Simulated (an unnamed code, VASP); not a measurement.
**GeS: VASP beside the unnamed code**

```
CELL_PARAMETERS angstrom
10.77404 0.00000 0.00000
0.00000 3.66784 0.00000
0.00000 0.00000 4.45128
ATOMIC_POSITIONS crystal
Ge 0.12578 0.25000 0.63485
Ge 0.87422 0.75000 0.36515
Ge 0.37422 0.75000 0.13485
Ge 0.62578 0.25000 0.86515
S 0.84710 0.25000 0.00281
S 0.15290 0.75000 0.99719
S 0.65290 0.75000 0.50281
S 0.34710 0.25000 0.49719
```

Alike in both runs: functional PBE; k mesh 4 × 8 × 6; occupations gaussian, width 0.02 eV; no spin polarisation.

The unnamed code relaxed the structure, and its values are those at the end. VASP's run is a single point on that final structure, the one shown.

|  | VASP | unnamed code |
| --- | --- | --- |
| version | VASP 6.6.1 | unnamed code |
| potentials or method | VASP PAW PBE potentials, release 64 (Ge_d, S) | scalar-relativistic, plane waves, PAW |
| plane-wave cutoff (eV) | 500 | 420 |
| valence electrons in the cell | 80 | 80 |

VASP gave:

| Property | Result |
| --- | --- |
| gap on the k mesh at the Fermi level (eV) | 1.24 |
| least direct gap on the mesh (eV) | 1.24 |
| pressure (GPa) | -0.1 |

Task: What did the unnamed code give for the same quantities?

Result: gap on the k mesh at the Fermi level (eV): 1.24; least direct gap on the mesh (eV): 1.24; pressure (GPa): 0.0.

With one functional, cell and mesh, what is left measures potentials, basis and numerics.

Time and hardware:

|  | VASP | unnamed code |
| --- | --- | --- |
| wall time | not given | 284 s |
| run on | 1 core | 1 thread |
| processor | Intel Xeon 8259CL | Arm Neoverse V2 |
| launch command | `mpirun -np 1 vasp_std > vasp.out` | `dft run input.yaml --threads 1 --pin off --max-ram 2560MiB --backend cpu --events-out ev --progress --plain --runs-dir out` |

Each time is that of a single run on a host shared with other jobs, which can slow it. The unnamed code's time covers its whole relaxation, of 9 steps. The unnamed code was a development build. These times show the scale of the cost.
